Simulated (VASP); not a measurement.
A run of VASP 6.6.1 is set up as follows.

INCAR

```
SYSTEM = CuI
  PREC = Accurate
  ENCUT = 600
  EDIFF = 1E-6
  ISMEAR = 0
  SIGMA = 0.02
  LREAL = .FALSE.
  LASPH = .TRUE.
  NELM = 120
  ALGO = Normal
  ISIF = 2
  LWAVE = .FALSE.
  LCHARG = .FALSE.
  GGA = PE
  NBANDS = 16
  GGA_COMPAT = .FALSE.
```

The input KPOINTS:

```
Automatic mesh
0
G
  8 8 8
  0 0 0
```

Contents of POSCAR:

```
CuI
1.0
    0.0000000000      3.0402834021      3.0402834021
    3.0402834021      0.0000000000      3.0402834021
    3.0402834021      3.0402834021      0.0000000000
Cu I
1 1
Direct
    0.2500000000      0.2500000000      0.2500000000
    0.0000000000      0.0000000000      0.0000000000
```

Potentials or basis: VASP PAW PBE potentials, release 64 (Cu, I).

Command:

```sh
$ cat potpaw_PBE.64/Cu/POTCAR potpaw_PBE.64/I/POTCAR > POTCAR
$ mpirun -np 1 vasp_std > vasp.out
```

(1) Predict the pressure.

(2) Predict the band gap on the k mesh.

Answers

(1) 0.4 GPa.

(2) 1.12 eV.

Caveat: spin-orbit coupling is left out, which moves the levels of the heavy elements.

Run time: the PBE single point behind this (2 atoms in its input) took 32 s of wall time on one MPI rank of Intel Xeon 8481C. The host was shared, so the time is rough.
